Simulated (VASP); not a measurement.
A run of VASP 6.6.1 is set up as follows.

The input INCAR:

```
SYSTEM = AlNi
PREC     = Accurate       ! precision mode
ENCUT    = 600            ! plane-wave cutoff, eV
EDIFF    = 1E-7           ! SCF threshold, eV
ISMEAR   = -1             ! smearing method
SIGMA    = 0.15           ! smearing width, eV
LREAL    = .FALSE.        ! projectors in reciprocal space
LASPH    = .TRUE.         ! aspherical terms in the spheres
NELM     = 120            ! most SCF steps
ALGO     = Normal         ! electronic algorithm
ISIF     = 3              ! what is computed and relaxed
LWAVE    = .FALSE.        ! write WAVECAR
LCHARG   = .FALSE.        ! write CHGCAR
IBRION   = 2              ! ionic algorithm
NSW      = 80             ! ionic steps
EDIFFG   = -0.001         ! ionic threshold
GGA_COMPAT= .FALSE.      
NELMIN   = 4
```

The input KPOINTS:

```
regular mesh
0
G
  12 12 12
  0 0 0
```

POSCAR

```
AlNi
1.0
    2.8324416035      0.0000000000      0.0000000000
    0.0000000000      2.8324416035      0.0000000000
    0.0000000000      0.0000000000      2.8324416035
Al Ni
1 1
Direct
    0.5000000000      0.5000000000      0.5000000000
    0.0000000000      0.0000000000      0.0000000000
```

Potentials or basis: VASP PAW LDA potentials, release 64 (Al, Ni).

Command:

```bash
$ cat potpaw_LDA.64/Al/POTCAR potpaw_LDA.64/Ni/POTCAR > POTCAR
$ mpirun -np 1 vasp_std > vasp.out
```

(1) What does it give for the relaxed cell?

(2) Estimate the space group after relaxing (to 0.1 Å).

(3) Predict the relaxed volume.

## Answers

(1) a = 2.835 Å, b = 2.835 Å, c = 2.835 Å, α = 90.00°, β = 90.00°, γ = 90.00°.

(2) Pm-3m (No. 221).

(3) 11.39 Å³/atom.

The LDA cell relaxation behind this (2 atoms in its input) took 14 s (wall time) on one MPI rank of Intel Xeon Platinum 8559C (Emerald Rapids). The host was shared with other jobs, which can slow a run.
